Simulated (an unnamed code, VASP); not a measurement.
**One calculation of Pb, two programs**

```
Pb
1.0
     3.05873   -1.76191    0.00000
     3.05873    1.76191    0.00000
    -2.12947    0.00000    6.13559
Pb
2
Direct
  0.90851 0.90851 0.72629
  0.09149 0.09149 0.27371
```

Change from the starting cell: volume scaled by 1.02.

Alike in both runs: task single point; functional LDA; k mesh 9 × 9 × 5; occupations fermi-dirac, width 0.05 eV; no spin polarisation.

```csv
,VASP,unnamed code
version,VASP 6.6.1,unnamed code
potentials or method,"VASP PAW LDA potentials, release 64 (Pb_d), cutoff 520 eV","all-electron LAPW, scalar-relativistic"
```

```tsv
	VASP	unnamed code	unnamed code less VASP
gap on the k mesh at the Fermi level (eV)	none	none	-
pressure (GPa)	-3.8	-3.8	-0.02
traceless stress, the component that is largest in VASP (GPa)	-0.11	-0.11	-0.004
rms of the force components (eV/Å)	0.117	0.120	+0.0030
```

LDA's correlation is that of Perdew and Zunger in VASP and of Perdew and Wang (1992) in the unnamed code. Atom by atom the forces differ by 0.003 eV/Å (rms over components). A gap of «none» marks a metal or a gap that the smearing closes. The unnamed code ran all-electron here, and VASP with PAW potentials.

Spin-orbit coupling is off throughout.

Run times:

- unnamed code: 35 s of wall time on 1 thread of an Arm Neoverse V2, started by `dft run input.yaml --threads 1 --pin off --max-ram 3072MiB --backend cpu --events-out ev --progress --plain --runs-dir out`.

Each time is that of a single run on a host shared with other jobs, which can slow it. A time includes anything else that the run computed. The unnamed code was a development build.
